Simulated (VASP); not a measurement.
A run of VASP 6.6.1 is set up as follows.

INCAR

```
PREC     = Accurate       # precision mode
ENCUT    = 400            # plane-wave cutoff, eV
EDIFF    = 1E-8           # SCF threshold, eV
ISMEAR   = -1             # smearing method
SIGMA    = 0.01           # smearing width, eV
LREAL    = False          # projectors in reciprocal space
LASPH    = True           # aspherical terms in the spheres
NELM     = 120            # most SCF steps
ALGO     = Normal         # electronic algorithm
ISIF     = 2              # what is computed and relaxed
LWAVE    = False          # write WAVECAR
LCHARG   = False          # write CHGCAR
GGA      = CA             # functional
LEFG     = True         
NBANDS   = 16             # bands
GGA_COMPAT= False
```

File KPOINTS:

```
Automatic mesh
0
Gamma
  8 8 8
```

The input POSCAR:

```
YS
1.0
    0.0000000000      2.7985230000      2.7436500000
    2.7985230000      0.0000000000      2.7436500000
    2.7985230000      2.7985230000      0.0000000000
Y S
1 1
Direct
    0.5000000000      0.5000000000      0.5000000000
    0.0000000000      0.0000000000      0.0000000000
```

Potentials or basis: VASP PAW LDA potentials, release 64 (Y_sv, S).

Run with:

```sh
$ cat potpaw_LDA.64/Y_sv/POTCAR potpaw_LDA.64/S/POTCAR > POTCAR
$ mpirun -np 1 vasp_std > vasp.out
```

Question: Estimate the band gap on the k mesh.

Answer: Zero (an odd number of electrons rules out a gap without spin polarisation).

Question: What does it give for the pressure?

Answer: -7.1 GPa.

Electric field gradients, principal values (V/Å²):
```csv
atom,least,middle,greatest (by size)
1 Y,9.934,9.934,-19.868
2 S,4.342,4.342,-8.684
```

Caveat: the cell differs from its parent crystal (equal xx and yy strain of +2 %); the cell stands under tension; without QUAD_EFG the Cq values of the log hold for a quadrupole moment of 1 mb, not for the nuclei; an odd number of electrons without spin polarisation forces a metal; a magnetic or distorted state may lie lower.

The VASP run behind this (2 atoms in its input) took 14 s (wall time) on one MPI rank of Intel Xeon 8481C. The host was shared with other jobs, which can slow a run.
